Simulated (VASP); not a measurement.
Runs of VASP 6.6.1 on ScAl3. The structure is that of space group Pm-3m (No. 221), or close to it. The cells are those of the table. 

| cell | k mesh | cutoff (eV) | gap on the mesh (eV) | pressure (GPa) |
| --- | --- | --- | --- | --- |
| a = 4.086 Å, 4 atoms | 9 × 9 × 9 | 550 | none | 0.1 |
| a = 4.249 Å, 4 atoms | 14 × 14 × 14 | 520 | none | -8.7 |
| a = 4.331 Å, 4 atoms | 14 × 14 × 14 | 520 | none | (b) |
| a = 4.249, b = 4.063, c = 4.063 Å, 4 atoms | 14 × 14 × 14 | 520 | none | -2.3 |
| a = 4.086 Å, 4 atoms | 14 × 14 × 14 | 520 | none | (a) |

Alike in all rows: task single point; level r2SCAN; potentials or basis VASP PAW PBE potentials, release 64 (Sc_sv, Al); no spin polarisation; smearing gaussian 0.1 eV.

Problem. Fill in the values left out.

Solution. (a) 0.0; (b) -11.4.

Caveats: the PAW data sets were made with another functional, which shifts forces and pressure a little; the cell stands under tension (at least some runs); the stress differs along the axes, from -7 to -0 GPa (at least some runs).

A gap of «none» marks levels without a gap at the run's occupations.

Cost: 5 timed runs behind this (r2SCAN single point; inputs of 4 atoms) needed 2.7 to 26 min of wall time each (median 7.8 min), on one MPI rank of AMD EPYC 9R45 (Zen 5) or Intel Xeon 8259CL. Launch command: `mpirun -np 1 vasp_std > vasp.out`. The hosts were shared with other jobs.
